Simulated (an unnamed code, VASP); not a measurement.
**Two plane-wave programs on CuO**

File POSCAR:

```
CuO
1.0
    2.3446500000     -1.7134000000      0.0000000000
    2.3446500000      1.7134000000      0.0000000000
   -0.8605500000      0.0000000000      5.0594400000
Cu O
2 2
Direct
    0.0032000000      0.4968000000      0.0000000000
    0.4968000000      0.0032000000      0.5000000000
    0.5714000000      0.4056000000      0.2537000000
    0.4056000000      0.5714000000      0.7537000000
```

INCAR.step1

```
SYSTEM = CuO
PREC = Accurate
ENCUT = 520
ISMEAR = 0
SIGMA = 0.1
LREAL = .False.
LASPH = .True.
NELM = 150
ISPIN = 2
MAGMOM = 0.7 0.7 0.35 0.35
LMAXMIX = 4
NBANDS = 29
GGA = PE
ALGO = Normal
EDIFF = 1E-4
LWAVE = .True.
LCHARG = .False.
```

Contents of INCAR.step2:

```
SYSTEM = CuO
PREC = Accurate
ENCUT = 520
EDIFF = 1E-7
ISMEAR = 0
SIGMA = 0.1
LREAL = .False.
LASPH = .True.
NELM = 150
ALGO = Normal
ISIF = 2
LWAVE = .False.
LCHARG = .False.
ISPIN = 2
MAGMOM = 0.7 0.7 0.35 0.35
LORBIT = 11
LMAXMIX = 4
METAGGA = R2SCAN
LMIXTAU = .True.
NBANDS = 29
ISTART = 1
```

KPOINTS

```
Automatic mesh
0
Gamma
  2 2 2
  0 0 0
```

Input for the unnamed code:

```yaml
crystal:
  lattice:
    - [2.34465, -1.7134, 0.0]
    - [2.34465, 1.7134, 0.0]
    - [-0.86055, 0.0, 5.05944]
  atoms:
    - { symbol: Cu, position: [0.0032, 0.4968, 0.0], spin: 0.7 }
    - { symbol: Cu, position: [0.4968, 0.0032, 0.5], spin: 0.7 }
    - { symbol: O, position: [0.5714, 0.4056, 0.2537], spin: 0.35 }
    - { symbol: O, position: [0.4056, 0.5714, 0.7537], spin: 0.35 }
basis:
  ecutwfc: 500
kpoints:
  mp_grid: { grid: [2, 2, 2] }
hamiltonian:
  xc: r2scan
scf:
  occupations: { method: gaussian, width: 0.1 }
output:
  forces: true
  stress: true
  eigenvalues: true
  populations: true
magnetization:
  spin_polarized: true
```

Alike in both runs: task single point; functional r2SCAN; k mesh 2 × 2 × 2; occupations gaussian, width 0.1 eV; collinear spin.

```csv
,VASP,unnamed code
version,VASP 6.6.1,unnamed code
potentials or method,"VASP PAW PBE potentials, release 64 (Cu, O)","scalar-relativistic, plane waves, PAW"
plane-wave cutoff (eV),520,500
valence electrons in the cell,34,50
```

```tsv
	VASP	unnamed code	unnamed code less VASP
pressure (GPa)	3.4	2.5	-0.92
traceless stress, the component that is largest in VASP (GPa)	-5.86	-6.14	-0.272
rms of the force components (eV/Å)	0.472	0.461	-0.0118
net moment per atom (μB)	0.44	0.44	0.000
size of the moment on the site where the two differ most (μB)	0.53	0.55	+0.024
```

VASP's potentials were made for PBE, not for r2SCAN. Site moments also hang on the region over which each program counts them. Atom by atom the forces differ by 0.021 eV/Å (rms over components). VASP's potentials hold 34 valence electrons a cell and the unnamed code's 50, so a difference there can come from the potentials and not from the codes. The unnamed code's warnings: stability check not made.

The k mesh is coarse, so the values compare programs but aren't converged.

Time and hardware:

- unnamed code: 18 s of wall time on 1 thread of an Intel Xeon at 2.5 GHz (Skylake/Cascade Lake), started by `dft run input.yaml --threads 1 --pin off --max-ram 2560MiB --backend cpu --events-out ev --progress --plain --runs-dir out`.

Each run was timed once on a shared host, so it is rough. A run may also have computed things that aren't shown. The unnamed code was a development build.
